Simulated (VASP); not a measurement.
Write the native input for VASP 6.6.1 that does the following.

```yaml
Task: single point
Functional: PBEsol
Potentials_or_basis: VASP PAW PBE potentials, release 64 (Ca_sv)
Cutoff: 500 eV
k_mesh: 8 × 8 × 8
Occupations: methfessel-paxton, width 0.02 eV
Spin: no spin polarisation
Dipole_correction: no
Further_INCAR_settings: ALGO = Normal; EDIFF = 1e-06; NBANDS = 11
```

The structure of Ca lies in POSCAR:

```
Ca
1.0
    0.0000000000      2.7256786546      2.7256786546
    2.7256786546      0.0000000000      2.7256786546
    2.7256786546      2.7256786546      0.0000000000
Ca
1
Direct
    0.0000000000      0.0000000000      0.0000000000
```

One way to write it, as run:

INCAR

```
  PREC = Accurate
  ENCUT = 500
  EDIFF = 1E-6
  ISMEAR = 1
  SIGMA = 0.02
  LREAL = F
  LASPH = T
  NELM = 120
  ALGO = Normal
  ISIF = 2
  LWAVE = F
  LCHARG = F
  GGA = PS
  NBANDS = 11
  GGA_COMPAT = F
```

KPOINTS

```
regular mesh
0
Gamma
  8 8 8
```

Potentials or basis: VASP PAW PBE potentials, release 64 (Ca_sv).

Launch:

```bash
$ cat potpaw_PBE.64/Ca_sv/POTCAR > POTCAR
$ mpirun -np 1 vasp_std > vasp.out
```

Results of the run:

* Pressure: 0.0 GPa
* Band gap on the k mesh: zero (bands 5 and 6 overlap by 0.30 eV)

Caveat: the PAW data sets were made with another functional, which shifts forces and pressure a little.

Wall time 11 s on 1 thread of Intel Xeon 8481C (shared host), peak memory 0.15 GiB.
